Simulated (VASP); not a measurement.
# Rh (P6/mmm) in VASP: further runs

Rh is run at these levels: PBE; tasks: relaxation of cell and atoms, single point.

Program: VASP 6.6.1. These are calculated values, not measurements. Logs are shortened: lines on timing, memory, paths and dates and some standing lists are left out, and cuts for length are marked.

### 1 The cell of the first run

The structure is hexagonal, space group P6/mmm (No. 191). The conventional cell has a = 4.490 Å, b = 4.490 Å, c = 2.752 Å, α = 90.00°, β = 90.00°, γ = 120.00°. Rh (site symmetry 6/mmm) has 14 Rh at 2.75 to 2.93 Å within 3.6 Å. Within 3.4 Å of Rh (site symmetry -6m2) lie 11 Rh at 2.59 to 2.93 Å.

This isn't the form of Rh at room conditions, which is fcc.

### 2 Relaxation of cell and atoms, PBE

The input, INCAR:

```
ALGO = Normal
EDIFF = 1E-6
EDIFFG = -0.04
ENCUT = 600
GGA = PE
IBRION = 2
ISIF = 3
ISMEAR = 0
LASPH = T
LCHARG = F
LREAL = F
LWAVE = F
NELM = 100
NSW = 90
PREC = Accurate
SIGMA = 0.1
```

The input, KPOINTS:

```
k-points
0
Gamma
  6 6 6
```

The input, POSCAR:

```
Rh
1.0
    4.4895314866      0.0000000000      0.0000000000
   -2.2447657433      3.8880483185      0.0000000000
    0.0000000000      0.0000000000      2.7522779983
Rh
3
Direct
    0.0000000000      0.0000000000      0.0000000000
    0.3333333333      0.6666666667      0.5000000000
    0.6666666667      0.3333333333      0.5000000000
```

Potentials or basis: VASP PAW PBE potentials, release 64 (Rh_pv).

Command:

```
$ cat potpaw_PBE.64/Rh_pv/POTCAR > POTCAR
$ mpirun -np 1 vasp_std > vasp.out
```

OUTCAR:

```text
EDIFF = 1E-6
   EDIFFG = -0.04
   ENCUT = 600
   GGA = PE
   IBRION = 2
   ISIF = 3
   ISMEAR = 0
   LASPH = T
   LREAL = F
   NELM = 100
   NSW = 90
   PREC = Accurate

 ion  position               nearest neighbor table
   1  0.000  0.000  0.000-   2 2.93   3 2.93   2 2.93   3 2.93   3 2.93   3 2.93   2 2.93   2 2.93
                             3 2.93   3 2.93   2 2.93   2 2.93
   2  0.333  0.667  0.500-   3 2.59   3 2.59   3 2.59   1 2.93   1 2.93   1 2.93   1 2.93   1 2.93
                             1 2.93
   3  0.667  0.333  0.500-   2 2.59   2 2.59   2 2.59   1 2.93   1 2.93   1 2.93   1 2.93   1 2.93
                             1 2.93

  LATTYP: Found a hexagonal cell.
 ALAT       =     4.4895314866
 C/A-ratio  =     0.6130434783

  Lattice vectors:

 A1 = (   4.4895314866,   0.0000000000,   0.0000000000)
 A2 = (  -2.2447657433,   3.8880483185,   0.0000000000)
 A3 = (   0.0000000000,   0.0000000000,   2.7522779983)

Analysis of symmetry for initial positions (statically):
=====================================================================
 Subroutine PRICEL returns:
 Original cell was already a primitive cell.

 Routine SETGRP: Setting up the symmetry group for a
 hexagonal supercell.

 Subroutine GETGRP returns: Found 24 space group operations
 (whereof 24 operations were pure point group operations)
 out of a pool of 24 trial point group operations.

The static configuration has the point symmetry D_6h.

Analysis of symmetry for dynamics (positions and initial velocities):
=====================================================================
 Subroutine PRICEL returns:
 Original cell was already a primitive cell.

 Routine SETGRP: Setting up the symmetry group for a
 hexagonal supercell.

 Subroutine GETGRP returns: Found 24 space group operations
 (whereof 24 operations were pure point group operations)
 out of a pool of 24 trial point group operations.

The dynamic configuration has the point symmetry D_6h.

 Subroutine INISYM returns: Found 24 space group operations
 (whereof 24 operations are pure point group operations),
 and found     1 'primitive' translations

----------------------------------------------------------------------------------------

                                     Primitive cell

  volume of cell :      48.0424

  direct lattice vectors                    reciprocal lattice vectors
     4.489531487  0.000000000  0.000000000     0.222740391  0.128599225  0.000000000
    -2.244765743  3.888048319  0.000000000     0.000000000  0.257198450  0.000000000
     0.000000000  0.000000000  2.752277998     0.000000000  0.000000000  0.363335390

  length of vectors
     4.489531487  4.489531487  2.752277998     0.257198450  0.257198450  0.363335390

  position of ions in fractional coordinates (direct lattice)
     0.000000000  0.000000000  0.000000000
     0.333333333  0.666666667  0.500000000
     0.666666667  0.333333333  0.500000000

  ion indices of the primitive-cell ions
   primitive index   ion index
                 1           1
                 2           2
                 3           3

----------------------------------------------------------------------------------------

 KPOINTS: k-points

Automatic generation of k-mesh.
 Grid dimensions read from file:
 generate k-points for:    6    6    6

 Generating k-lattice:

  Cartesian coordinates                     Fractional coordinates (reciprocal lattice)
     0.037123399  0.021433204  0.000000000     0.166666667 -0.000000000  0.000000000
     0.000000000  0.042866408  0.000000000     0.000000000  0.166666667  0.000000000
     0.000000000  0.000000000  0.060555898     0.000000000  0.000000000  0.166666667

  Length of vectors
     0.042866408  0.042866408  0.060555898

  Shift w.r.t. Gamma in fractional coordinates (k-lattice)
     0.000000000  0.000000000  0.000000000

 Subroutine IBZKPT returns following result:
 ===========================================

 Found     28 irreducible k-points:

 Following reciprocal coordinates:
            Coordinates               Weight
  0.000000  0.000000  0.000000      1.000000
  0.166667  0.000000  0.000000      6.000000
  0.333333 -0.000000  0.000000      6.000000
  0.500000 -0.000000  0.000000      3.000000
  0.166667  0.166667  0.000000      6.000000
  0.333333  0.166667  0.000000     12.000000
[... 16 lines left out ...]
  0.166667  0.000000  0.500000      6.000000
  0.333333 -0.000000  0.500000      6.000000
 [... further k-points ...]
   k-points           NKPTS =     28   k-points in BZ     NKDIM =     28   number of bands    NBANDS=     27
   number of dos      NEDOS =    301   number of ions     NIONS =      3
   total plane-waves  NPLWV =  31104
   dimension x,y,z NGX =    36 NGY =   36 NGZ =   24
   dimension x,y,z NGXF=    72 NGYF=   72 NGZF=   48
   ions per type =               3
   NGX,Y,Z   is equivalent  to a cutoff of  13.33, 13.33, 14.50 a.u.
   NGXF,Y,Z  is equivalent  to a cutoff of  26.66, 26.66, 28.99 a.u.
 SYSTEM =  unknown system
   PREC   = accura    normal or accurate (medium, high low for compatibility)
   ISTART =      0    job   : 0-new  1-cont  2-samecut
   ICHARG =      2    charge: 1-file 2-atom 10-const
   ISPIN  =      1    spin polarized calculation?
   LNONCOLLINEAR =      F non collinear calculations
   LSORBIT =      F    spin-orbit coupling
   LASPH  =      T    aspherical Exc in radial PAW
   ENCUT  =  600.0 eV  44.10 Ry    6.64 a.u.   8.97  8.97  5.50*2*pi/ulx,y,z
   NELM   =    100;   NELMIN=  2; NELMDL= -5     # of ELM steps
   EDIFF  = 0.1E-05   stopping-criterion for ELM
   LREAL  =      F    real-space projection
   EDIFFG = -.4E-01   stopping-criterion for IOM
   NSW    =     90    number of steps for IOM
   IBRION =      2    ionic relax: 0-MD 1-quasi-New 2-CG
   NFREE  =      1    steps in history (QN), initial steepest desc. (CG)
   ISIF   =      3    stress and relaxation
   ISYM   =      2    0-nonsym 1-usesym 2-fastsym
   POTIM  = 0.5000    time-step for ionic-motion
   TEBEG  =    0.0;   TEEND  =   0.0 temperature during run
   PSTRESS=    0.0 pullay stress
   NELECT =      45.0000    total number of electrons
   NUPDOWN=      -1.0000    fix difference up-down
   EMIN   =  10.00;   EMAX   =-10.00  energy-range for DOS
   EFERMI =   0.00;   METHOD = LEGACY
   ISMEAR =     0;   SIGMA  =   0.10  broadening in eV -4-tet -1-fermi 0-gaus
   EFERMI_NEDOS =   21; number of points for ismear=-14 and -15
   IALGO  =     38    algorithm
   IMIX   =      4    mixing-type and parameters
     AMIX     =   0.40;   BMIX     =  1.00
     AMIX_MAG =   1.60;   BMIX_MAG =  1.00
  volume/ion in A,a.u.               =      16.01       108.07
  Fermi-wavevector in a.u.,A,eV,Ry     =   1.601784  3.026933 34.908640  2.565713
  Thomas-Fermi vector in A             =   2.698708
   LORBIT       =      0    0 simple, 1 ext, 2 COOP (PROOUT), +10 PAW based schemes
   GGA     = PE    functional components
   LHFCALC =     F    Hartree Fock is set to
   AEXX    =    0.0000 exact exchange contribution
   IVDW    =     0    specifies the selected vdW correction
   LEPSILON=     F    determine dielectric tensor
   LRPA    =     F    only Hartree local field effects (RPA)
 conjugate gradient relaxation of ions
 non-spin polarized calculation
 Gauss-broadening in eV      SIGMA  =   0.10
  energy-cutoff  :      600.00
  volume of cell :       48.04
 maximum number of plane-waves:      1625
 NGX is ok and might be reduce to    36

--------------------------------------- Ionic step        1  -------------------------------------------

 number of electron      45.0000010 magnetization

 Free energy of the ion-electron system (eV)
  ---------------------------------------------------
  ext. energy  EPLUGINS =         0.00000000
  ---------------------------------------------------
  free energy    TOTEN  =       -20.73411248 eV

  energy without entropy =      -20.69659221  energy(sigma->0) =      -20.71535235

 E-fermi :   9.3147     XC(G=0): -13.0535

 val. band max:        9.3006975525   @ k =   0.3333   0.1667   0.1667
 cond. band min:       9.3183721012   @ k =   0.1667   0.1667   0.3333
 fundamental gap:      0.0176745487
 Fermi energy:         9.3146974122

 k-point     1 :       0.0000    0.0000    0.0000
  band No.  band energies     occupation
      1     -37.2744      2.00000
      2     -37.2744      2.00000
      3     -36.9887      2.00000
      4     -36.9887      2.00000
      5     -36.7903      2.00000
      6     -36.7652      2.00000
[... 709 lines left out ...]
     26      12.6521      0.00000
     27      16.5449      0.00000

 [... further k-points ...]

------------------------ aborting loop because EDIFF is reached ----------------------------------------

  FORCE on cell =-STRESS in cart. coord.  units (eV):
  Direction    XX          YY          ZZ          XY          YZ          ZX
  --------------------------------------------------------------------------------------
  -------------------------------------------------------------------------------------
  Total       -6.1429726     -6.1429726     -4.7426460      0.0000000      0.0000000      0.0000000
  in kB     -204.8633098   -204.8633098   -158.1635184      0.0000000      0.0000000      0.0000000
  external PRESSURE =    -189.2967127 kB  Pullay stress =       0.0000000 kB
[... 170 lines left out ...]
  energy  without entropy=      -21.0147417949  energy(sigma->0) =      -21.03071543

--------------------------------------- Ionic step        6  -------------------------------------------

 number of electron      45.0000007 magnetization

 Free energy of the ion-electron system (eV)
  ---------------------------------------------------
  ext. energy  EPLUGINS =         0.00000000
  ---------------------------------------------------
  free energy    TOTEN  =       -21.04714298 eV

  energy without entropy =      -21.01474200  energy(sigma->0) =      -21.03094249

 E-fermi :  11.0065     XC(G=0): -13.6932

 val. band max:       11.0008474998   @ k =   0.3333   0.1667   0.1667
 cond. band min:      11.0185545187   @ k =   0.3333   0.1667   0.0000
 fundamental gap:      0.0177070189
 Fermi energy:        11.0065331251

 k-point     1 :       0.0000    0.0000    0.0000
  band No.  band energies     occupation
      1     -35.9390      2.00000
      2     -35.9390      2.00000
      3     -35.5672      2.00000
      4     -35.5672      2.00000
      5     -35.3207      2.00000
      6     -35.2494      2.00000
[... 709 lines left out ...]
     26      14.6136      0.00000
     27      18.7912      0.00000

 [... further k-points ...]

------------------------ aborting loop because EDIFF is reached ----------------------------------------

  FORCE on cell =-STRESS in cart. coord.  units (eV):
  Direction    XX          YY          ZZ          XY          YZ          ZX
  --------------------------------------------------------------------------------------
  -------------------------------------------------------------------------------------
  Total        0.0632803      0.0632803     -0.0294677      0.0000000      0.0000000      0.0000000
  in kB        2.3379643      2.3379643     -1.0887192      0.0000000      0.0000000      0.0000000
  external PRESSURE =       1.1957365 kB  Pullay stress =       0.0000000 kB
[... 18 lines left out ...]
  FREE ENERGIE OF THE ION-ELECTRON SYSTEM (eV)
  ---------------------------------------------------
  free  energy   TOTEN  =       -21.0471429768 eV

  energy  without entropy=      -21.0147419955  energy(sigma->0) =      -21.03094249

 reached required accuracy - stopping structural energy minimisation
```

Wall time 62 s (1 thread of Intel Xeon 6975P-C (Granite Rapids), shared host); peak memory 0.2 GiB.

What came out:

* Free energy: -21.0471 eV
* Relaxed volume: 14.46 Å³/atom
* Relaxed cell: a = 4.319 Å, b = 4.319 Å, c = 2.684 Å, α = 90.00°, β = 90.00°, γ = 120.00°
* Space group after relaxing (to 0.1 Å): P6/mmm (No. 191)
* Energy gained by relaxing: 104.3 meV/atom
* Ionic steps: 6
* Pressure after relaxing: 0.1 GPa
* Band gap on the k mesh: zero (an odd number of electrons rules out a gap without spin polarisation)

Step by step:
| step | energy change (eV) | largest force (eV/Å) | pressure (GPa) | volume (Å³) |
| --- | --- | --- | --- | --- |
| 1 | 0.0000 | 0.0000 | -18.93 | 48.04 |
| 2 | 1.0695 | 0.0000 | 72.15 | 36.04 |
| 3 | -0.3114 | 0.0000 | -1.38 | 43.62 |
| 4 | -0.3125 | 0.0000 | -0.32 | 43.43 |
| 5 | -0.3126 | 0.0000 | 0.15 | 43.34 |
| 6 | -0.3130 | 0.0000 | 0.12 | 43.37 |

Final structure:
```
CELL_PARAMETERS angstrom
4.31931 0.00000 0.00000
-2.15965 3.74063 0.00000
0.00000 0.00000 2.68400
ATOMIC_POSITIONS crystal
Rh 0.00000 0.00000 0.00000
Rh 0.33333 0.66667 0.50000
Rh 0.66667 0.33333 0.50000
```

Caveat: the k points lie up to 0.39 Å⁻¹ apart in the final cell, too coarse for converged energies and pressures of a metal.

### 3 Single point, PBE

This run uses another cell than the first one, of 14.43 Å³/atom.

The input, INCAR:

```
PREC = Accurate ; ENCUT = 520
EDIFF = 1E-7 ; ISMEAR = 0
SIGMA = 0.1 ; LREAL = False
LASPH = True ; NELM = 60
ALGO = Fast ; ISIF = 2
LWAVE = False ; LCHARG = True
GGA = PE ; LELF = True
LVHAR = True ; NBANDS = 30
```

The input, KPOINTS:

```
regular mesh
0
Gamma
  12 12 18
```

The input, POSCAR:

```
Rh
1.0
    4.3375454120      0.0000000000      0.0000000000
   -2.1687727060      3.7564245169      0.0000000000
    0.0000000000      0.0000000000      2.6576598760
Rh
3
Direct
    0.0000000000      0.0000000000      0.0000000000
    0.3333333333      0.6666666667      0.5000000000
    0.6666666667      0.3333333333      0.5000000000
```

Potentials or basis: VASP PAW PBE potentials, release 64 (Rh_pv).

Command:

```
$ cat potpaw_PBE.64/Rh_pv/POTCAR > POTCAR
$ mpirun -np 1 vasp_std > vasp.out
```

Run time: 73 s. Hardware: 1 thread of Intel Xeon 6975P-C (Granite Rapids), shared host; peak memory 0.28 GiB.

It converged, with:

| Property | Result |
| --- | --- |
| Free energy | -21.1126 eV |
| Pressure | 0.1 GPa |
| Band gap on the k mesh | zero (an odd number of electrons rules out a gap without spin polarisation) |

Stress tensor (GPa, compression positive):
```
0.13 0.00 0.00
0.00 0.13 0.00
0.00 0.00 0.02
```

Levels at points of the mesh, in eV from the Fermi level:
```csv
k point,band 19,band 20,band 21,band 22,band 23,band 24,band 25,band 26,band 27,band 28
"(0.00, 0.00, 0.00)",-2.36,-1.56,-1.56,-1.49,-1.49,0.73,0.73,8.26,8.26,8.28
"(0.50, 0.00, 0.00)",-1.34,-1.31,-0.23,0.07,0.10,0.13,0.40,0.79,1.17,8.79
"(0.00, 0.00, 0.50)",-2.21,-0.04,-0.04,0.34,0.34,1.47,2.71,3.55,9.57,10.31
"(0.50, 0.00, 0.50)",-1.29,-0.78,-0.39,0.13,0.50,1.10,2.92,3.54,7.08,7.79
```
